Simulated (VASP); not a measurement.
A run of VASP 6.6.1 is set up as follows.

INCAR

```
SYSTEM = B3Ru5
PREC = Accurate
ENCUT = 500
EDIFF = 1E-6
ISMEAR = 0
SIGMA = 0.2
LREAL = .FALSE.
LASPH = .TRUE.
NELM = 120
ALGO = Normal
ISIF = 2
LWAVE = .FALSE.
LCHARG = .TRUE.
GGA = PE
LELF = .TRUE.
LVHAR = .TRUE.
NBANDS = 50
GGA_COMPAT = .FALSE.
```

KPOINTS

```
regular mesh
0
G
  4 4 3
  0 0 0
```

POSCAR

```
B3Ru5
1.0
    4.8995625614      0.0000000000      0.0000000000
   -2.4497812807      4.2431456456      0.0000000000
    0.0000000000      0.0000000000      4.7314702869
B Ru
3 5
Direct
    0.0000000000      0.0000000000      0.6668227589
    0.0000000000      0.0000000000      0.3331772411
    0.0000000000      0.0000000000      0.0000000000
    0.5000000000      0.0000000000      0.0000000000
    0.0000000000      0.5000000000      0.0000000000
    0.5000000000      0.5000000000      0.0000000000
    0.3333333333      0.6666666667      0.5000000000
    0.6666666667      0.3333333333      0.5000000000
```

Potentials or basis: VASP PAW PBE potentials, release 64 (B, Ru_pv).

Launch:

```console
$ cat potpaw_PBE.64/B/POTCAR potpaw_PBE.64/Ru_pv/POTCAR > POTCAR
$ mpirun -np 1 vasp_std > vasp.out
```

Problem. Predict the pressure.

Solution. 0.4 GPa.

Problem. Estimate the band gap on the k mesh.

Solution. Zero (an odd number of electrons rules out a gap without spin polarisation).

Problem. What does it give for the largest force?

Solution. 0.075 eV/Å.

Forces on the atoms (eV/Å):
```
B    0.000  0.000  0.075
B    0.000  0.000 -0.075
B    0.000  0.000  0.000
Ru   0.000  0.000  0.000
Ru   0.000  0.000  0.000
Ru   0.000  0.000  0.000
Ru   0.000  0.000  0.000
Ru   0.000  0.000  0.000
```

Caveat: the k points lie up to 0.44 Å⁻¹ apart, too coarse for converged energies and pressures of a metal.

Run time: the PBE single point behind this (8 atoms in its input) took 48 s (wall time) on one MPI rank of Intel Xeon (Emerald Rapids). The host was shared with other jobs.
